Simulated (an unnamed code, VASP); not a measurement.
# One calculation of Be2Au, two programs

```
Be Au
1.0
     3.87120    0.00000    0.00000
    -1.93560    3.35255    0.00000
     0.00000    0.00000    2.67619
Be Au
2 1
Cartesian
  0.0000 2.2350 1.3381
  1.9356 1.1175 1.3381
  0.0000 0.0000 0.0000
```

Alike in both runs: functional PBE; k mesh 12 × 12 × 18; occupations gaussian, width 0.1 eV; no spin polarisation.

The unnamed code relaxed the structure, and its values are those at the end. VASP's run is a single point on that final structure, the one shown.

|  | VASP | unnamed code |
| --- | --- | --- |
| version | VASP 6.6.1 | unnamed code |
| potentials or method | VASP PAW PBE potentials, release 64 (Be, Au), cutoff 600 eV | scalar-relativistic, plane waves, PAW |
| valence electrons in the cell | 15 | 23 |

The unnamed code gave:

- gap on the k mesh at the Fermi level (eV): none
- pressure (GPa): 0.0

Problem. What did VASP give for the same quantities?

Solution. gap on the k mesh at the Fermi level (eV): none; pressure (GPa): -0.2.

A gap of «none» marks a metal or a gap that the smearing closes. With one functional, cell and mesh, what is left measures potentials, basis and numerics. VASP's potentials hold 15 valence electrons a cell and the unnamed code's 23, so a difference there can come from the potentials and not from the codes.

Spin-orbit coupling is off throughout.

Cost of the runs:

|  | unnamed code | VASP |
| --- | --- | --- |
| wall time | 23 s | not given |
| run on | 1 thread | 1 core |
| processor | Intel Xeon Platinum 8488C (Sapphire Rapids) | Intel Xeon 8259CL |
| launch command | `dft run input.yaml --threads 1 --pin off --max-ram 2560MiB --backend cpu --events-out ev --progress --plain --runs-dir out` | `mpirun -np 1 vasp_std > vasp.out` |

Each time is that of a single run on a host shared with other jobs, which can slow it. The unnamed code's time covers its whole relaxation, of 5 steps. The unnamed code was a development build. These times show the scale of the cost.
